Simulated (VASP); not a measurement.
Here is a VASP 6.6.1 calculation.

INCAR

```
SYSTEM = C19O2
  PREC = Accurate
  ENCUT = 1000
  EDIFF = 1E-6
  ISMEAR = 0
  SIGMA = 0.02
  LREAL = Auto
  LASPH = .TRUE.
  NELM = 120
  ALGO = Normal
  ISIF = 2
  LWAVE = .FALSE.
  LCHARG = .FALSE.
  GGA = PS
  NBANDS = 60
  GGA_COMPAT = .FALSE.
  NELMDL = -8
```

File KPOINTS:

```
regular mesh
0
G
  2 2 1
  0 0 0
```

The input POSCAR:

```
C19O2
1.0
    7.3980000000      0.0000000000      0.0000000000
   -3.6990000000      6.4068560000      0.0000000000
    0.0000000000      0.0000000000     13.0000000000
C O
19 2
Direct
    0.0015130503     -0.0137970949      0.0625469231
    0.2255634423      0.0975970117      0.0625200000
    0.0015213233      0.3195403487      0.0625083846
    0.2255700958      0.4309274315      0.0625667692
    0.0015015571      0.6528738901      0.0625509231
    0.2255705106      0.7642575391      0.0625204615
    0.3347547364     -0.0138273749      0.0625151538
    0.5588866053      0.0975793743      0.0626790769
    0.3347776248      0.3195133463      0.0626069231
    0.5588894218      0.4309372647      0.0626996923
    0.3347894746      0.6528365863      0.0625910769
    0.5588894133      0.7642338145      0.0626619231
    0.6682091340     -0.0138069281      0.0626770000
    0.8923231482      0.0976238579      0.0625589231
    0.6682125017      0.3195793694      0.0627018462
    0.8923189298      0.4309655157      0.0625608462
    0.6681995687      0.6528898105      0.0626676154
    0.8922945035      0.7642940625      0.0625998462
    0.6146175957      0.1444814742      0.3286276923
    0.4337272397      0.0726264177      0.3326303077
    0.7955515596      0.2163488613      0.3250859231
```

Potentials or basis: VASP PAW PBE potentials, release 64 (C_h, O_h).

The run is started by

```bash
$ cat potpaw_PBE.64/C_h/POTCAR potpaw_PBE.64/O_h/POTCAR > POTCAR
$ mpirun -np 1 vasp_std > vasp.out
```

Task: Estimate the band gap on the k mesh.

Result: 0.16 eV.

Task: Predict the largest force.

Result: 0.052 eV/Å.

Forces in eV/Å, atoms in the order of the input:
```
C    0.000 -0.001  0.000
C   -0.001  0.001  0.000
C    0.002 -0.002  0.000
C   -0.002  0.001  0.000
C    0.002 -0.001  0.000
C    0.000  0.002  0.000
C    0.002 -0.002  0.000
C   -0.003  0.001 -0.001
C    0.001 -0.002  0.000
C   -0.001  0.001  0.000
C    0.000 -0.001  0.000
C   -0.001  0.001  0.000
C    0.002 -0.001  0.000
C    0.000  0.001  0.000
C    0.000 -0.001  0.000
C   -0.001  0.001  0.000
C    0.002 -0.001  0.000
C   -0.002  0.001  0.000
C    0.001  0.001  0.000
O   -0.048 -0.020  0.003
O    0.048  0.021 -0.001
```

Caveat: the k points lie up to 0.49 Å⁻¹ apart; there is no dipole correction, which matters where the two faces differ; the PAW data sets were made with another functional, which shifts forces and pressure a little.

Time and hardware: the PBEsol single point behind this (21 atoms in its input) took 15 min of wall time on one MPI rank of Intel Xeon Platinum 8488C (Sapphire Rapids). The host was shared with other jobs, which can slow a run.
